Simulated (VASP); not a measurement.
# SbPt (P6_3/mmc) in VASP: further runs, part 2 of 2

VASP 6.6.1.

**3. Single point, r2SCAN (20.04 Å³/atom)**

This run uses another cell than the first one, of 20.04 Å³/atom.

POSCAR reads:

```
SbPt
1.0
    4.0949299244      0.0000000000      0.0000000000
   -2.0474649622      3.5463133412      0.0000000000
    0.0000000000      0.0000000000      5.5198226815
Sb Pt
2 2
Direct
    0.3333333333      0.6666666667      0.2500000000
    0.6666666667      0.3333333333      0.7500000000
    0.0000000000      0.0000000000      0.0000000000
    0.0000000000      0.0000000000      0.5000000000
```

INCAR.step1 reads:

```
SYSTEM = SbPt
ALGO = Normal
EDIFF = 1E-4
ENCUT = 520
GGA = PE
ISMEAR = 0
LASPH = .True.
LCHARG = .False.
LREAL = .False.
LWAVE = .True.
NBANDS = 23
NELM = 100
PREC = Accurate
SIGMA = 0.05
```

INCAR.step2 reads:

```
SYSTEM = SbPt
ALGO = Normal
EDIFF = 1E-6
ENCUT = 520
ISIF = 2
ISMEAR = 0
ISTART = 1
LASPH = .True.
LCHARG = .False.
LMIXTAU = .True.
LREAL = .False.
LWAVE = .False.
METAGGA = R2SCAN
NBANDS = 23
NELM = 100
PREC = Accurate
SIGMA = 0.05
```

KPOINTS reads:

```
k-points
0
Gamma
  6 6 4
  0 0 0
```

Potentials or basis: VASP PAW PBE potentials, release 64 (Sb, Pt).

Launch:

```sh
$ cat potpaw_PBE.64/Sb/POTCAR potpaw_PBE.64/Pt/POTCAR > POTCAR
$ cp INCAR.step1 INCAR
$ mpirun -np 1 vasp_std > vasp.out
$ cp INCAR.step2 INCAR
$ mpirun -np 1 vasp_std > vasp.out
```

OUTCAR:

```text
SYSTEM = SbPt
   EDIFF = 1E-6
   ENCUT = 520
   ISIF = 2
   ISMEAR = 0
   ISTART = 1
   LASPH = .True.
   LREAL = .False.
   METAGGA = R2SCAN
   NELM = 100
   PREC = Accurate

 ion  position               nearest neighbor table
   1  0.333  0.667  0.250-   3 2.74   4 2.74   3 2.74   4 2.74   3 2.74   4 2.74   2 3.63   2 3.63
                             2 3.63   2 3.63   2 3.63   2 3.63
   2  0.667  0.333  0.750-   3 2.74   4 2.74   3 2.74   4 2.74   3 2.74   4 2.74   1 3.63   1 3.63
                             1 3.63   1 3.63   1 3.63   1 3.63
   3  0.000  0.000  0.000-   1 2.74   2 2.74   1 2.74   2 2.74   2 2.74   1 2.74   4 2.76   4 2.76

   4  0.000  0.000  0.500-   1 2.74   2 2.74   1 2.74   2 2.74   2 2.74   1 2.74   3 2.76   3 2.76

  LATTYP: Found a hexagonal cell.
 ALAT       =     4.0949299244
 C/A-ratio  =     1.3479651138

  Lattice vectors:

 A1 = (   4.0949299244,   0.0000000000,   0.0000000000)
 A2 = (  -2.0474649622,   3.5463133412,   0.0000000000)
 A3 = (   0.0000000000,   0.0000000000,   5.5198226815)

Analysis of symmetry for initial positions (statically):
[... 174 lines left out ...]

 E-fermi :  10.3837     XC(G=0): -12.2943

 val. band max:       10.3495296393   @ k =   0.3333   0.0000   0.2500
 cond. band min:      10.6432026062   @ k =   0.1667   0.0000   0.2500
 fundamental gap:      0.2936729669
 Fermi energy:        10.3837331594

 k-point     1 :       0.0000    0.0000    0.0000
  band No.  band energies     occupation
      1      -3.3260      2.00000
      2       0.8520      2.00000
      3       2.7062      2.00000
      4       3.8843      2.00000
      5       3.8843      2.00000
      6       4.1321      2.00000
[... 535 lines left out ...]
     22      16.8611      0.00000
     23      19.3774      0.00000

------------------------ aborting loop because EDIFF is reached ----------------------------------------

  FORCE on cell =-STRESS in cart. coord.  units (eV):
  Direction    XX          YY          ZZ          XY          YZ          ZX
  --------------------------------------------------------------------------------------
  -------------------------------------------------------------------------------------
  Total        3.1873014      3.1873014      3.2358068      0.0000000      0.0000000      0.0000000
  in kB       63.7066846     63.7066846     64.6761940      0.0000000      0.0000000      0.0000000
  external PRESSURE =      64.0298544 kB  Pullay stress =       0.0000000 kB

 VOLUME and BASIS-vectors are now :
 -----------------------------------------------------------------------------
  energy-cutoff  :      520.00
  volume of cell :       80.16
      direct lattice vectors                 reciprocal lattice vectors
     4.094929924  0.000000000  0.000000000     0.244204423  0.140991489  0.000000000
    -2.047464962  3.546313341  0.000000000     0.000000000  0.281982979  0.000000000
     0.000000000  0.000000000  5.519822681     0.000000000  0.000000000  0.181165240

 POSITION                                       TOTAL-FORCE (eV/Angst)
 -----------------------------------------------------------------------------------
     -0.00000      2.36421      1.37996         0.000000     -0.000000      0.000000
      2.04746      1.18210      4.13987         0.000000     -0.000000      0.000000
      0.00000      0.00000      0.00000        -0.000000      0.000000      0.000000
      0.00000      0.00000      2.75991        -0.000000      0.000000      0.000000
 -----------------------------------------------------------------------------------
    total drift:                               -0.000000      0.000000      0.000000

  FREE ENERGIE OF THE ION-ELECTRON SYSTEM (eV)
  ---------------------------------------------------
  free  energy   TOTEN  =      -156.1447690757 eV

  energy  without entropy=     -156.1432968145  energy(sigma->0) =     -156.14403295
```

It took 3.3 min on 1 thread of Oxide Virtual Turin-like, shared host; peak memory 0.17 GiB.

Results:

- Free energy: -156.1448 eV
- Pressure: 6.4 GPa
- Band gap on the k mesh: zero (bands 15 and 16 overlap by 4.46 eV)

Levels at points of the mesh, in eV from the Fermi level:
```csv
k point,band 12,band 13,band 14,band 15,band 16,band 17,band 18,band 19
"(0.00, 0.00, 0.00)",-2.55,-0.18,-0.18,0.52,2.31,2.71,3.83,3.83
"(0.50, 0.00, 0.00)",-3.19,-3.04,-2.74,-2.53,-0.53,1.77,4.54,4.56
"(0.00, 0.00, 0.50)",-4.06,-1.25,-1.25,2.42,2.42,2.42,2.42,5.53
"(0.50, 0.00, 0.50)",-3.60,-3.45,-3.45,0.28,0.28,1.92,1.92,3.99
```

Caveat: the cell stands under pressure; the PAW data sets were made with another functional, which shifts forces and pressure a little; spin-orbit coupling is left out, which moves the levels of the heavy elements.

**4. Single point, r2SCAN+rVV10**

This run uses another cell than the first one, of 20.21 Å³/atom.

POSCAR reads:

```
SbPt
1.0
    4.1078823880      0.0000000000      0.0000000000
   -2.0539411940      3.5575305037      0.0000000000
    0.0000000000      0.0000000000      5.5310770239
Sb Pt
2 2
Direct
    0.3333333333      0.6666666667      0.2500000000
    0.6666666667      0.3333333333      0.7500000000
    0.0000000000      0.0000000000      0.0000000000
    0.0000000000      0.0000000000      0.5000000000
```

INCAR.step1 reads:

```
PREC = Accurate
ENCUT = 520
ISMEAR = 0
SIGMA = 0.05
LREAL = False
LASPH = True
NELM = 80
NBANDS = 23
GGA = PE
ALGO = Normal
EDIFF = 1E-4
LWAVE = True
LCHARG = False
```

INCAR.step2 reads:

```
PREC = Accurate
ENCUT = 520
EDIFF = 1E-6
ISMEAR = 0
SIGMA = 0.05
LREAL = False
LASPH = True
NELM = 80
ALGO = Normal
ISIF = 2
LWAVE = False
LCHARG = True
METAGGA = R2SCAN
LMIXTAU = True
LUSE_VDW = True
IVDW_NL = 2
BPARAM = 11.95
CPARAM = 0.0093
LELF = True
LVHAR = True
NBANDS = 23
ISTART = 1
```

KPOINTS reads:

```
regular mesh
0
Gamma
  6 6 4
```

Launch:

```sh
$ cat potpaw_PBE.64/Sb/POTCAR potpaw_PBE.64/Pt/POTCAR > POTCAR
$ cp INCAR.step1 INCAR
$ mpirun -np 1 vasp_std > vasp.out
$ cp INCAR.step2 INCAR
$ mpirun -np 1 vasp_std > vasp.out
```

Wall time 4 min (1 thread of Oxide Virtual Turin-like, shared host); peak memory 0.35 GiB.

The run converged. Its results:

* Free energy: -155.5434 eV
* Pressure: 3.8 GPa
* Band gap on the k mesh: zero (bands 15 and 16 overlap by 4.42 eV)

Stress tensor (GPa, compression positive):
```
3.81 0.00 0.00
0.00 3.81 0.00
0.00 0.00 3.93
```

Levels at points of the mesh, in eV from the Fermi level:
```csv
k point,band 13,band 14,band 15,band 16,band 17,band 18
"(0.00, 0.00, 0.00)",-0.17,-0.17,0.54,2.31,2.69,3.80
"(0.50, 0.00, 0.00)",-2.99,-2.69,-2.48,-0.54,1.78,4.50
"(0.00, 0.00, 0.50)",-1.24,-1.24,2.41,2.41,2.41,2.41
"(0.50, 0.00, 0.50)",-3.39,-3.39,0.29,0.29,1.90,1.90
```

Caveat: the cell stands under pressure; the PAW data sets were made with another functional, which shifts forces and pressure a little; spin-orbit coupling is left out, which moves the levels of the heavy elements.

**5. Single point, r2SCAN+rVV10 (20.24 Å³/atom)**

This run uses another cell than the first one, of 20.24 Å³/atom.

POSCAR reads:

```
SbPt
1.0
    4.1101838184      0.0000000000      0.0000000000
   -2.0550919092      3.5595236010      0.0000000000
    0.0000000000      0.0000000000      5.5328627617
Sb Pt
2 2
Direct
    0.3333333333      0.6666666667      0.2500000000
    0.6666666667      0.3333333333      0.7500000000
    0.0000000000      0.0000000000      0.0000000000
    0.0000000000      0.0000000000      0.5000000000
```

INCAR.step1 reads:

```
PREC = Accurate
ENCUT = 520
ISMEAR = 0
SIGMA = 0.05
LREAL = F
LASPH = T
NELM = 80
NBANDS = 23
GGA = PE
ALGO = Normal
EDIFF = 1E-4
LWAVE = T
LCHARG = F
```

INCAR.step2 reads:

```
PREC = Accurate
ENCUT = 520
EDIFF = 1E-6
ISMEAR = 0
SIGMA = 0.05
LREAL = F
LASPH = T
NELM = 80
ALGO = Normal
ISIF = 2
LWAVE = F
LCHARG = F
METAGGA = R2SCAN
LMIXTAU = T
LUSE_VDW = T
IVDW_NL = 2
BPARAM = 11.95
CPARAM = 0.0093
NBANDS = 23
ISTART = 1
```

KPOINTS is that of step 4.

Launch:

```sh
$ cat potpaw_PBE.64/Sb/POTCAR potpaw_PBE.64/Pt/POTCAR > POTCAR
$ cp INCAR.step1 INCAR
$ mpirun -np 1 vasp_std > vasp.out
$ cp INCAR.step2 INCAR
$ mpirun -np 1 vasp_std > vasp.out
```

It took 4.2 min on 1 thread of Oxide Virtual Turin-like, shared host; peak memory 0.35 GiB.

It converged, with:

```yaml
Free_energy: -155.5461 eV
Pressure: 3.6 GPa
Band_gap_on_the_k_mesh: zero (bands 15 and 16 overlap by 4.41 eV)
```

Stress tensor (GPa, compression positive):
```
3.56 0.00 0.00
0.00 3.56 0.00
0.00 0.00 3.70
```

Levels at points of the mesh, in eV from the Fermi level:
```tsv
k point	band 11	band 12	band 13	band 14	band 15	band 16	band 17	band 18	band 19	band 20
(0.00, 0.00, 0.00)	-2.49	-2.49	-0.16	-0.16	0.54	2.32	2.69	3.80	3.80	4.21
(0.50, 0.00, 0.00)	-3.40	-3.14	-2.98	-2.68	-2.47	-0.54	1.78	4.50	4.54	4.55
(0.00, 0.00, 0.50)	-3.98	-3.98	-1.24	-1.24	2.41	2.41	2.41	2.41	5.50	5.50
(0.50, 0.00, 0.50)	-3.53	-3.53	-3.38	-3.38	0.29	0.29	1.90	1.90	3.98	3.98
```

Caveat: the cell stands under pressure; the PAW data sets were made with another functional, which shifts forces and pressure a little; spin-orbit coupling is left out, which moves the levels of the heavy elements.

**6. Single point, r2SCAN**

This run uses another cell than the first one, of 20.21 Å³/atom.

POSCAR reads:

```
SbPt
1.0
    4.1078823880      0.0000000000      0.0000000000
   -2.0539411940      3.5575305037      0.0000000000
    0.0000000000      0.0000000000      5.5310770239
Sb Pt
2 2
Direct
    0.3333333333      0.6666666667      0.2500000000
    0.6666666667      0.3333333333      0.7500000000
    0.0000000000      0.0000000000      0.0000000000
    0.0000000000      0.0000000000      0.5000000000
```

INCAR.step1 reads:

```
PREC     = Accurate       # precision mode
ENCUT    = 520            # plane-wave cutoff, eV
ISMEAR   = 0              # smearing method
SIGMA    = 0.05           # smearing width, eV
LREAL    = False          # projectors in reciprocal space
LASPH    = True           # aspherical terms in the spheres
NELM     = 60             # most SCF steps
NBANDS   = 23             # bands
GGA      = PE             # functional
ALGO     = Normal         # electronic algorithm
EDIFF    = 1E-4           # SCF threshold, eV
LWAVE    = True           # write WAVECAR
LCHARG   = False          # write CHGCAR
```

INCAR.step2 reads:

```
PREC     = Accurate       # precision mode
ENCUT    = 520            # plane-wave cutoff, eV
EDIFF    = 1E-6           # SCF threshold, eV
ISMEAR   = 0              # smearing method
SIGMA    = 0.05           # smearing width, eV
LREAL    = False          # projectors in reciprocal space
LASPH    = True           # aspherical terms in the spheres
NELM     = 60             # most SCF steps
ALGO     = Normal         # electronic algorithm
ISIF     = 2              # what is computed and relaxed
LWAVE    = False          # write WAVECAR
LCHARG   = True           # write CHGCAR
METAGGA  = R2SCAN         # meta-GGA
LMIXTAU  = True         
LELF     = True           # ELF
LVHAR    = True         
NBANDS   = 23             # bands
ISTART   = 1
```

KPOINTS reads:

```
Automatic mesh
0
Gamma
  6 6 4
```

Potentials or basis: VASP PAW PBE potentials, release 64 (Sb, Pt).

Launch:

```sh
$ cat potpaw_PBE.64/Sb/POTCAR potpaw_PBE.64/Pt/POTCAR > POTCAR
$ cp INCAR.step1 INCAR
$ mpirun -np 1 vasp_std > vasp.out
$ cp INCAR.step2 INCAR
$ mpirun -np 1 vasp_std > vasp.out
```

Run time: 4 min. Hardware: 1 thread of Oxide Virtual Turin-like, shared host; peak memory 0.18 GiB.

The run converged. Its results:

```yaml
Free_energy: -156.1686 eV
Pressure: 5.0 GPa
Band_gap_on_the_k_mesh: zero (bands 15 and 16 overlap by 4.41 eV)
```

Stress tensor (GPa, compression positive):
```
4.91 0.00 0.00
0.00 4.91 0.00
0.00 0.00 5.07
```

Levels at points of the mesh, in eV from the Fermi level:
| k point | band 13 | band 14 | band 15 | band 16 | band 17 | band 18 |
| --- | --- | --- | --- | --- | --- | --- |
| (0.00, 0.00, 0.00) | -0.16 | -0.16 | 0.54 | 2.31 | 2.74 | 3.81 |
| (0.50, 0.00, 0.00) | -2.99 | -2.69 | -2.48 | -0.54 | 1.78 | 4.54 |
| (0.00, 0.00, 0.50) | -1.24 | -1.24 | 2.41 | 2.41 | 2.41 | 2.41 |
| (0.50, 0.00, 0.50) | -3.39 | -3.39 | 0.30 | 0.30 | 1.90 | 1.90 |

Caveat: the cell stands under pressure; the PAW data sets were made with another functional, which shifts forces and pressure a little; spin-orbit coupling is left out, which moves the levels of the heavy elements.

**7. Single point, r2SCAN (20.46 Å³/atom)**

This run uses another cell than the first one, of 20.46 Å³/atom.

POSCAR reads:

```
SbPt
1.0
    4.1255627586      0.0000000000      0.0000000000
   -2.0627813793      3.5728421538      0.0000000000
    0.0000000000      0.0000000000      5.5514511375
Sb Pt
2 2
Direct
    0.3333333333      0.6666666667      0.2500000000
    0.6666666667      0.3333333333      0.7500000000
    0.0000000000      0.0000000000      0.0000000000
    0.0000000000      0.0000000000      0.5000000000
```

INCAR.step1 reads:

```
SYSTEM = SbPt
  PREC = Accurate
  ENCUT = 520
  ISMEAR = 0
  SIGMA = 0.05
  LREAL = .False.
  LASPH = .True.
  NELM = 100
  NBANDS = 23
  GGA = PE
  ALGO = Normal
  EDIFF = 1E-4
  LWAVE = .True.
  LCHARG = .False.
```

INCAR.step2 reads:

```
SYSTEM = SbPt
  PREC = Accurate
  ENCUT = 520
  EDIFF = 1E-7
  ISMEAR = 0
  SIGMA = 0.05
  LREAL = .False.
  LASPH = .True.
  NELM = 100
  ALGO = Normal
  ISIF = 2
  LWAVE = .False.
  LCHARG = .True.
  METAGGA = R2SCAN
  LMIXTAU = .True.
  LELF = .True.
  LVHAR = .True.
  NBANDS = 23
  ISTART = 1
```

KPOINTS reads:

```
Automatic mesh
0
Gamma
  6 6 4
  0 0 0
```

Launch:

```sh
$ cat potpaw_PBE.64/Sb/POTCAR potpaw_PBE.64/Pt/POTCAR > POTCAR
$ cp INCAR.step1 INCAR
$ mpirun -np 1 vasp_std > vasp.out
$ cp INCAR.step2 INCAR
$ mpirun -np 1 vasp_std > vasp.out
```

Wall time 3.6 min (1 thread of Oxide Virtual Turin-like, shared host); peak memory 0.19 GiB.

It converged, with:

| Item | Value |
| --- | --- |
| Free energy | -156.1933 eV |
| Pressure | 2.9 GPa |
| Band gap on the k mesh | zero (bands 15 and 16 overlap by 4.35 eV) |

Stress tensor (GPa, compression positive):
```
2.92 0.00 0.00
0.00 2.92 0.00
0.00 0.00 3.01
```

Levels at points of the mesh, in eV from the Fermi level:
```tsv
k point	band 12	band 13	band 14	band 15	band 16	band 17	band 18	band 19
(0.00, 0.00, 0.00)	-2.43	-0.13	-0.13	0.55	2.32	2.77	3.78	3.78
(0.50, 0.00, 0.00)	-3.06	-2.91	-2.61	-2.41	-0.55	1.78	4.52	4.54
(0.00, 0.00, 0.50)	-3.89	-1.22	-1.22	2.40	2.40	2.40	2.40	5.54
(0.50, 0.00, 0.50)	-3.45	-3.31	-3.31	0.33	0.33	1.88	1.88	4.00
```

Caveat: the PAW data sets were made with another functional, which shifts forces and pressure a little; spin-orbit coupling is left out, which moves the levels of the heavy elements.

**8. The runs side by side**

```tsv
level	cell	gap on the mesh (eV)	pressure (GPa)
r2SCAN+rVV10	a = 4.080, b = 4.080, c = 5.502 Å, angles 90.0, 90.0, 120.0°, 4 atoms	none	7.2
r2SCAN	a = 4.095, b = 4.095, c = 5.520 Å, angles 90.0, 90.0, 120.0°, 4 atoms	none	6.4
r2SCAN+rVV10	a = 4.108, b = 4.108, c = 5.531 Å, angles 90.0, 90.0, 120.0°, 4 atoms	none	3.8
r2SCAN+rVV10	a = 4.110, b = 4.110, c = 5.533 Å, angles 90.0, 90.0, 120.0°, 4 atoms	none	3.6
r2SCAN	a = 4.108, b = 4.108, c = 5.531 Å, angles 90.0, 90.0, 120.0°, 4 atoms	none	5.0
r2SCAN	a = 4.126, b = 4.126, c = 5.551 Å, angles 90.0, 90.0, 120.0°, 4 atoms	none	2.9
```

Alike in all rows: task single point; potentials or basis VASP PAW PBE potentials, release 64 (Sb, Pt); no spin polarisation; k mesh 6 × 6 × 4; cutoff (eV) 520; smearing gaussian 0.05 eV.

Caveats: the PAW data sets were made with another functional, which shifts forces and pressure a little; spin-orbit coupling is left out, which moves the levels of the heavy elements; the cell stands under pressure (at least some runs).

Total energies depend on the potentials used, so only differences within one code and one set of settings carry meaning.

The gap in the log of VASP goes by the Fermi energy; the results here count the filled bands.